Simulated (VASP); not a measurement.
# HfO2 in VASP: relaxation of the atoms with PBE+D3(BJ)

Aim: the relaxation of the atoms of HfO2 with PBE+D3(BJ).

Everything below comes from runs of VASP 6.6.1. Logs are shortened: lines on timing, memory, paths and dates and some standing lists are left out, and cuts for length are marked.

## (1) The cell of the first run

The cell holds a slab with vacuum, 36 atoms: a = 7.174 Å, b = 7.174 Å, c = 23.322 Å, α = 90.00°, β = 90.00°, γ = 120.00°.

## (2) Relaxation of the atoms, PBE+D3(BJ)

Contents of INCAR:

```
SYSTEM = HfO2
PREC     = Accurate       ! precision mode
ENCUT    = 520            ! plane-wave cutoff, eV
EDIFF    = 1E-6           ! SCF threshold, eV
ISMEAR   = 0              ! smearing method
SIGMA    = 0.05           ! smearing width, eV
LREAL    = Auto         
LASPH    = .TRUE.         ! aspherical terms in the spheres
NELM     = 100            ! most SCF steps
ALGO     = Normal         ! electronic algorithm
ISIF     = 2              ! what is computed and relaxed
LWAVE    = .FALSE.        ! write WAVECAR
LCHARG   = .FALSE.        ! write CHGCAR
LDIPOL   = .TRUE.       
IDIPOL   = 3            
DIPOL    = 0.5 0.5 0.500
GGA      = PE             ! functional
IVDW     = 12             ! dispersion correction
IBRION   = 2              ! ionic algorithm
NSW      = 90             ! ionic steps
EDIFFG   = -0.03          ! ionic threshold
LUSENCCL = .FALSE.
```

Contents of KPOINTS:

```
regular mesh
0
G
  3 3 1
  0 0 0
```

Contents of POSCAR:

```
HfO2
1.0
    7.1741418864      0.0000000000      0.0000000000
   -3.5870709432      6.2129891240      0.0000000000
    0.0000000000      0.0000000000     23.3220779017
O Hf
24 12
Selective dynamics
Direct
    0.5000000000      0.5000000000      0.3430226086  F F F
    0.5000000000      0.0000000000      0.3430226086  F F F
    0.0000000000      0.5000000000      0.3430226086  F F F
    0.0000000000      0.0000000000      0.3430226086  F F F
    0.6666666667      0.3333333333      0.4058135652  F F F
    0.6666666667      0.8333333333      0.4058135652  F F F
    0.1666666667      0.3333333333      0.4058135652  F F F
    0.1666666667      0.8333333333      0.4058135652  F F F
    0.8333333333      0.6666666667      0.4686045217  F F F
    0.8333333333      0.1666666667      0.4686045217  F F F
    0.3333333333      0.6666666667      0.4686045217  F F F
    0.3333333333      0.1666666667      0.4686045217  F F F
    0.0000000000      0.5000000000      0.5313954783  T T T
    0.0000000000      0.0000000000      0.5313954783  T T T
    0.5000000000      0.5000000000      0.5313954783  T T T
    0.5000000000      0.0000000000      0.5313954783  T T T
    0.1666666667      0.8333333333      0.5941864348  T T T
    0.1666666667      0.3333333333      0.5941864348  T T T
    0.6666666667      0.8333333333      0.5941864348  T T T
    0.6666666667      0.3333333333      0.5941864348  T T T
    0.3333333333      0.6666666667      0.6569773914  T T T
    0.3333333333      0.1666666667      0.6569773914  T T T
    0.8333333333      0.6666666667      0.6569773914  T T T
    0.8333333333      0.1666666667      0.6569773914  T T T
    0.3333333333      0.1666666667      0.3744180869  F F F
    0.3333333333      0.6666666667      0.3744180869  F F F
    0.8333333333      0.1666666667      0.3744180869  F F F
    0.8333333333      0.6666666667      0.3744180869  F F F
    0.6666666667      0.3333333333      0.5000000000  T T T
    0.6666666667      0.8333333333      0.5000000000  T T T
    0.1666666667      0.3333333333      0.5000000000  T T T
    0.1666666667      0.8333333333      0.5000000000  T T T
    0.0000000000      0.5000000000      0.6255819131  T T T
    0.0000000000      0.0000000000      0.6255819131  T T T
    0.5000000000      0.5000000000      0.6255819131  T T T
    0.5000000000      0.0000000000      0.6255819131  T T T
```

Potentials or basis: VASP PAW PBE potentials, release 64 (O, Hf_pv).

The run is started by

```
> cat potpaw_PBE.64/O/POTCAR potpaw_PBE.64/Hf_pv/POTCAR > POTCAR
> mpirun -np 1 vasp_std > vasp.out
```

OUTCAR:

```text
SYSTEM = HfO2
   PREC = Accurate
   ENCUT = 520
   EDIFF = 1E-6
   ISMEAR = 0
   LREAL = Auto
   LASPH = .TRUE.
   NELM = 100
   ISIF = 2
   GGA = PE
   IVDW = 12
   IBRION = 2
   NSW = 90
   EDIFFG = -0.03
 IVDW          = 12

 ion  position               nearest neighbor table
   1  0.500  0.500  0.343-  28 2.20  25 2.20  26 2.20
   2  0.500  0.000  0.343-  27 2.20  26 2.20  25 2.20
   3  0.000  0.500  0.343-  26 2.20  27 2.20  28 2.20
   4  0.000  0.000  0.343-  25 2.20  28 2.20  27 2.20
   5  0.667  0.333  0.406-  29 2.20  27 2.20  25 2.20  28 2.20
   6  0.667  0.833  0.406-  30 2.20  28 2.20  26 2.20  27 2.20
   7  0.167  0.333  0.406-  31 2.20  25 2.20  27 2.20  26 2.20
   8  0.167  0.833  0.406-  32 2.20  26 2.20  28 2.20  25 2.20
   9  0.833  0.667  0.469-  28 2.20  30 2.20  32 2.20  29 2.20
  10  0.833  0.167  0.469-  27 2.20  29 2.20  31 2.20  30 2.20
[... 45 lines left out ...]
 A1 = (   7.1741418864,   0.0000000000,   0.0000000000)
 A2 = (  -3.5870709432,   6.2129891240,   0.0000000000)
 A3 = (   0.0000000000,   0.0000000000,  23.3220779017)

Analysis of symmetry for initial positions (statically):
=====================================================================
 Subroutine PRICEL returns following result:

  LATTYP: Found a hexagonal cell.
 ALAT       =     3.5870709432
 C/A-ratio  =     6.5017052272
[... 12 lines left out ...]
 Subroutine GETGRP returns: Found 12 space group operations
 (whereof  6 operations were pure point group operations)
 out of a pool of 24 trial point group operations.

The static configuration has the point symmetry C_3v.
 The point group associated with its full space group is D_3d.

Analysis of symmetry for dynamics (positions and initial velocities):
=====================================================================
 Subroutine PRICEL returns following result:

  LATTYP: Found a hexagonal cell.
 ALAT       =     3.5870709432
 C/A-ratio  =     6.5017052272
[... 12 lines left out ...]
 Subroutine GETGRP returns: Found 12 space group operations
 (whereof  6 operations were pure point group operations)
 out of a pool of 24 trial point group operations.

The dynamic configuration has the point symmetry C_3v.
 The point group associated with its full space group is D_3d.

Analysis of constrained symmetry for selective dynamics:
=====================================================================
 Subroutine PRICEL returns following result:

  LATTYP: Found a hexagonal cell.
 ALAT       =     3.5870709432
 C/A-ratio  =     6.5017052272
[... 12 lines left out ...]
 Subroutine GETGRP returns: Found  6 space group operations
 (whereof  6 operations were pure point group operations)
 out of a pool of 24 trial point group operations.

The constrained configuration has the point symmetry C_3v.

 Subroutine INISYM returns: Found  6 space group operations
 (whereof  6 operations are pure point group operations),
 and found     4 'primitive' translations

----------------------------------------------------------------------------------------

                                     Primitive cell

  volume of cell :     259.8830

  direct lattice vectors                    reciprocal lattice vectors
     3.587070943  0.000000000  0.000000000     0.278778986  0.160953123 -0.000000000
    -1.793535472  3.106494562  0.000000000     0.000000000  0.321906245  0.000000000
     0.000000000  0.000000000 23.322077902     0.000000000 -0.000000000  0.042877826

  length of vectors
     3.587070943  3.587070943 23.322077902     0.321906245  0.321906245  0.042877826

  position of ions in fractional coordinates (direct lattice)
     0.000000000  0.000000000  0.343022609
     0.333333333  0.666666667  0.405813565
     0.666666667  0.333333333  0.468604522
     0.000000000  0.000000000  0.531395478
     0.333333333  0.666666667  0.594186435
     0.666666667  0.333333333  0.656977391
     0.666666667  0.333333333  0.374418087
     0.333333333  0.666666667  0.500000000
     0.000000000  0.000000000  0.625581913

  ion indices of the primitive-cell ions
   primitive index   ion index
                 1           1
                 2           5
[... 37 lines left out ...]
  0.333333  0.000000  0.000000      6.000000
  0.333333  0.333333  0.000000      2.000000
   k-points           NKPTS =      3   k-points in BZ     NKDIM =      3   number of bands    NBANDS=    158
   number of dos      NEDOS =    301   number of ions     NIONS =     36
   total plane-waves  NPLWV = 524880
   dimension x,y,z NGX =    54 NGY =   54 NGZ =  180
   dimension x,y,z NGXF=   108 NGYF=  108 NGZF=  360
   ions per type =              24  12
   NGX,Y,Z   is equivalent  to a cutoff of  12.51, 12.51, 12.83 a.u.
   NGXF,Y,Z  is equivalent  to a cutoff of  25.03, 25.03, 25.66 a.u.
 SYSTEM =  HfO2
   PREC   = accura    normal or accurate (medium, high low for compatibility)
   ISTART =      0    job   : 0-new  1-cont  2-samecut
   ICHARG =      2    charge: 1-file 2-atom 10-const
   ISPIN  =      1    spin polarized calculation?
   LNONCOLLINEAR =      F non collinear calculations
   LSORBIT =      F    spin-orbit coupling
   LASPH  =      T    aspherical Exc in radial PAW
   ENCUT  =  520.0 eV  38.22 Ry    6.18 a.u.  13.34 13.34 43.36*2*pi/ulx,y,z
   NELM   =    100;   NELMIN=  2; NELMDL= -5     # of ELM steps
   EDIFF  = 0.1E-05   stopping-criterion for ELM
   LREAL  =      T    real-space projection
   EDIFFG = -.3E-01   stopping-criterion for IOM
   NSW    =     90    number of steps for IOM
   IBRION =      2    ionic relax: 0-MD 1-quasi-New 2-CG
   NFREE  =      1    steps in history (QN), initial steepest desc. (CG)
   ISIF   =      2    stress and relaxation
   ISYM   =      2    0-nonsym 1-usesym 2-fastsym
   POTIM  = 0.5000    time-step for ionic-motion
   TEBEG  =    0.0;   TEEND  =   0.0 temperature during run
   PSTRESS=    0.0 pullay stress
   NELECT =     264.0000    total number of electrons
   NUPDOWN=      -1.0000    fix difference up-down
   EMIN   =  10.00;   EMAX   =-10.00  energy-range for DOS
   EFERMI =   0.00;   METHOD = LEGACY
   ISMEAR =     0;   SIGMA  =   0.05  broadening in eV -4-tet -1-fermi 0-gaus
   EFERMI_NEDOS =   21; number of points for ismear=-14 and -15
   IALGO  =     38    algorithm
   IMIX   =      4    mixing-type and parameters
     AMIX     =   0.40;   BMIX     =  1.00
     AMIX_MAG =   1.60;   BMIX_MAG =  1.00
  volume/ion in A,a.u.               =      28.88       194.86
  Fermi-wavevector in a.u.,A,eV,Ry     =   1.036725  1.959126 14.623522  1.074799
  Thomas-Fermi vector in A             =   2.171129
   LORBIT       =      0    0 simple, 1 ext, 2 COOP (PROOUT), +10 PAW based schemes
   GGA     = PE    functional components
   LHFCALC =     F    Hartree Fock is set to
   AEXX    =    0.0000 exact exchange contribution
   IVDW    =    12    specifies the selected vdW correction
   LEPSILON=     F    determine dielectric tensor
   LRPA    =     F    only Hartree local field effects (RPA)
 conjugate gradient relaxation of ions
 non-spin polarized calculation
 Gauss-broadening in eV      SIGMA  =   0.05
  energy-cutoff  :      520.00
  volume of cell :     1039.53
 maximum number of plane-waves:     28007
 NGX is ok and might be reduce to    54
   NGX = 27   NGY = 27   NGZ = 87

--------------------------------------- Ionic step        1  -------------------------------------------

 number of electron     263.9999992 magnetization

 dipolmoment           0.000000      0.000000     -0.000000 electrons x Angstroem

 Free energy of the ion-electron system (eV)
  ---------------------------------------------------
  ext. energy  EPLUGINS =         0.00000000
  ---------------------------------------------------
  free energy    TOTEN  =      -357.82896915 eV

  energy without entropy =     -357.82896915  energy(sigma->0) =     -357.82896915

------------------------ aborting loop because EDIFF is reached ----------------------------------------

 vacuum level on the upper side and lower side of the slab       (xc-potential included)        -0.104        -0.104

 Edisp (eV)   -6.34557

 E8    (eV) :    -2.8400

  FORCE on cell =-STRESS in cart. coord.  units (eV):
  Direction    XX          YY          ZZ          XY          YZ          ZX
  --------------------------------------------------------------------------------------
  -------------------------------------------------------------------------------------
  Total     -37.36239   -37.36239   -11.61281     0.00000     0.00000     0.00000
  in kB     -57.58474   -57.58474   -17.89823     0.00000     0.00000     0.00000
  external pressure =      -44.36 kB  Pullay stress =        0.00 kB
[... 199 lines left out ...]
  FREE ENERGIE OF THE ION-ELECTRON SYSTEM (eV)
  ---------------------------------------------------
  free  energy   TOTEN  =      -364.3000386124 eV

  energy  without entropy=     -364.3000386124  energy(sigma->0) =     -364.30003861

[... ionic steps 4 to 12 ...]

--------------------------------------- Ionic step       13  -------------------------------------------

 number of electron     263.9999989 magnetization

------------------------ aborting loop because EDIFF is reached ----------------------------------------
[... 143 lines left out ...]
--------------------------------------- Ionic step       15  -------------------------------------------

 number of electron     263.9999990 magnetization

 dipolmoment           0.000000      0.000000      0.142978 electrons x Angstroem

 Free energy of the ion-electron system (eV)
  ---------------------------------------------------
  ext. energy  EPLUGINS =         0.00000000
  ---------------------------------------------------
  free energy    TOTEN  =      -357.96345179 eV

  energy without entropy =     -357.96345179  energy(sigma->0) =     -357.96345179

 E-fermi :  -2.2704     XC(G=0):  -5.0907

 val. band max:       -2.6008141084   @ k =   0.0000   0.0000   0.0000
 cond. band min:       1.5759641961   @ k =   0.0000   0.0000   0.0000
 fundamental gap:      4.1767783045
 Fermi energy:        -2.2704033003

 k-point     1 :       0.0000    0.0000    0.0000
  band No.  band energies     occupation
      1     -32.6622      2.00000
      2     -32.6562      2.00000
      3     -32.6562      2.00000
      4     -32.6562      2.00000
      5     -32.6015      2.00000
      6     -32.6015      2.00000
[... 430 lines left out ...]
    143       2.2013      0.00000
    144       2.3450      0.00000
 [bands above 144 left out]

------------------------ aborting loop because EDIFF is reached ----------------------------------------

 vacuum level on the upper side and lower side of the slab       (xc-potential included)         0.223        -0.381

 Edisp (eV)   -6.39857

 E8    (eV) :    -2.8660

  FORCE on cell =-STRESS in cart. coord.  units (eV):
  Direction    XX          YY          ZZ          XY          YZ          ZX
  --------------------------------------------------------------------------------------
  -------------------------------------------------------------------------------------
  Total     -35.00297   -35.00297    -3.62520    -0.00000     0.00000     0.00000
  in kB     -53.94829   -53.94829    -5.58734    -0.00000     0.00000     0.00000
  external pressure =      -37.83 kB  Pullay stress =        0.00 kB
[... 51 lines left out ...]
  FREE ENERGIE OF THE ION-ELECTRON SYSTEM (eV)
  ---------------------------------------------------
  free  energy   TOTEN  =      -364.3620259736 eV

  energy  without entropy=     -364.3620259736  energy(sigma->0) =     -364.36202597

 reached required accuracy - stopping structural energy minimisation

 vacuum level on the upper side and lower side of the slab         4.319         3.674
```

Run time: 23 min. Hardware: 1 × NVIDIA H100 80GB with 1 thread of AMD EPYC 7R13 (Zen 3), shared host; peak memory 1.9 GiB.

Results:

```yaml
Free_energy: -364.3620 eV
Energy_gained_by_relaxing: 5.2 meV/atom
Ionic_steps: 15
Band_gap_on_the_k_mesh: 4.18 eV
Dispersion_energy_per_atom: -0.178 eV
```

The path:
| step | energy change (eV) | largest force on free atoms (eV/Å) | pressure (GPa) |
| --- | --- | --- | --- |
| 1 | 0.0000 | 1.0635 | -4.44 |
| 2 | -0.1059 | 0.6194 | -4.33 |
| 3 | -0.1255 | 0.5376 | -4.38 |
| 4 | -0.1534 | 0.2782 | -4.37 |
| 5 | -0.1536 | 0.2473 | -4.37 |
| 6 | -0.1614 | 0.1218 | -4.33 |
| 7 | -0.1615 | 0.1314 | -4.33 |
| 8 | -0.1688 | 0.0991 | -4.26 |
| 9 | -0.1825 | 0.0752 | -4.04 |
| 10 | -0.1726 | 0.2503 | -3.58 |
| 11 | -0.1845 | 0.0885 | -3.91 |
| 12 | -0.1873 | 0.0348 | -3.80 |
| 13 | -0.1873 | 0.0400 | -3.79 |
| 14 | -0.1864 | 0.0998 | -3.76 |
| 15 | -0.1875 | 0.0119 | -3.78 |

Final structure:
```cif
data_structure
_symmetry_space_group_name_H-M 'P 1'
_symmetry_Int_Tables_number 1
_cell_length_a 7.1741
_cell_length_b 7.1741
_cell_length_c 23.3221
_cell_angle_alpha 90.000
_cell_angle_beta 90.000
_cell_angle_gamma 120.000
_cell_volume 1039.53
loop_
_atom_site_label
_atom_site_type_symbol
_atom_site_fract_x
_atom_site_fract_y
_atom_site_fract_z
_atom_site_occupancy
O1 O 0.50000 0.50000 0.34302 1
O2 O 0.50000 0.00000 0.34302 1
O3 O 0.00000 0.50000 0.34302 1
O4 O 0.00000 0.00000 0.34302 1
O5 O 0.66667 0.33333 0.40581 1
O6 O 0.66667 0.83333 0.40581 1
O7 O 0.16667 0.33333 0.40581 1
O8 O 0.16667 0.83333 0.40581 1
O9 O 0.83333 0.66667 0.46860 1
O10 O 0.83333 0.16667 0.46860 1
O11 O 0.33333 0.66667 0.46860 1
O12 O 0.33333 0.16667 0.46860 1
O13 O 0.00000 0.50000 0.53059 1
O14 O 0.00000 0.00000 0.53059 1
O15 O 0.50000 0.50000 0.53059 1
O16 O 0.50000 0.00000 0.53059 1
O17 O 0.16667 0.83333 0.59081 1
O18 O 0.16667 0.33333 0.59081 1
O19 O 0.66667 0.83333 0.59081 1
O20 O 0.66667 0.33333 0.59081 1
O21 O 0.33333 0.66667 0.65557 1
O22 O 0.33333 0.16667 0.65557 1
O23 O 0.83333 0.66667 0.65557 1
O24 O 0.83333 0.16667 0.65557 1
Hf1 Hf 0.33333 0.16667 0.37442 1
Hf2 Hf 0.33333 0.66667 0.37442 1
Hf3 Hf 0.83333 0.16667 0.37442 1
Hf4 Hf 0.83333 0.66667 0.37442 1
Hf5 Hf 0.66667 0.33333 0.49916 1
Hf6 Hf 0.66667 0.83333 0.49916 1
Hf7 Hf 0.16667 0.33333 0.49916 1
Hf8 Hf 0.16667 0.83333 0.49916 1
Hf9 Hf 0.00000 0.50000 0.62189 1
Hf10 Hf 0.00000 0.00000 0.62189 1
Hf11 Hf 0.50000 0.50000 0.62189 1
Hf12 Hf 0.50000 0.00000 0.62189 1
```

Caveat: spin-orbit coupling is left out, which moves the levels of the heavy elements.
